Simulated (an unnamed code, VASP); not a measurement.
One calculation of SnGeO2, two programs

Contents of INCAR:

```
SYSTEM = SnGeO2
PREC = Accurate
ENCUT = 600
EDIFF = 1E-7
ISMEAR = 0
SIGMA = 0.02
LREAL = .FALSE.
LASPH = .TRUE.
NELM = 80
ALGO = Normal
ISIF = 3
LWAVE = .FALSE.
LCHARG = .FALSE.
GGA = PE
IBRION = 2
NSW = 100
EDIFFG = -0.01
```

KPOINTS

```
Automatic mesh
0
G
  8 8 6
  0 0 0
```

The input POSCAR:

```
SnGeO2
1.0
    3.7482967000      0.0000000000      0.0000000000
    0.0000000000      3.7482967000      0.0000000000
    0.0000000000      0.0000000000      4.8073266000
Sn Ge O
1 1 2
Direct
    0.5000000000      0.5000000000      0.2405360000
    0.0000000000      0.0000000000      0.7829190000
    0.0000000000      0.5000000000      0.9882720000
    0.5000000000      0.0000000000      0.9882720000
```

Input for the unnamed code:

```yaml
crystal:
  lattice:
    - [3.7482967, 0.0, 0.0]
    - [0.0, 3.7482967, 0.0]
    - [0.0, 0.0, 4.8073266]
  atoms:
    - { symbol: Sn, position: [0.5, 0.5, 0.240536] }
    - { symbol: Ge, position: [0.0, 0.0, 0.782919] }
    - { symbol: O, position: [0.0, 0.5, 0.988272] }
    - { symbol: O, position: [0.5, 0.0, 0.988272] }
basis:
  ecutwfc: 420
kpoints:
  mp_grid: { grid: [8, 8, 6] }
hamiltonian:
  xc: pbe
scf:
  occupations: { method: gaussian, width: 0.02 }
output:
  forces: true
  stress: true
  eigenvalues: true
  write_density: true
  write_potential: true
  elf: true
  volumetric_format: npy
relax:
  adjacent_minimum: "off"
  f_tol: 0.01
  max_steps: 80
  cell: { stress_tol: 0.05 }
```

Alike in both runs: task relaxation of cell and atoms; functional PBE; k mesh 8 × 8 × 6; occupations gaussian, width 0.02 eV; no spin polarisation.

|  | VASP | unnamed code |
| --- | --- | --- |
| version | VASP 6.6.1 | unnamed code |
| potentials or method | VASP PAW PBE potentials, release 64 (Sn_d, Ge_d, O) | scalar-relativistic, plane waves, PAW |
| plane-wave cutoff (eV) | 600 | 420 |
| valence electrons in the cell | 40 | 40 |

```csv
,VASP,unnamed code,unnamed code less VASP
"gap on the k mesh at the Fermi level, each at its own relaxed structure (eV)",0.97,1.00,+0.030
relaxed volume (Å³/atom),16.85,16.89,+0.031
relaxed length of the cell vector where the two differ most in proportion (Å),4.802,4.807,+0.0056
```

How long it took:

- unnamed code: 28 s of wall time on 1 thread of an Arm Neoverse V2, started by `dft run input.yaml --threads 1 --pin off --max-ram 3072MiB --backend cpu --events-out ev --progress --plain --runs-dir out`.

Each time is that of a single run on a shared host, so it is rough. The unnamed code's time covers its whole relaxation, of 2 steps. The unnamed code was a development build.
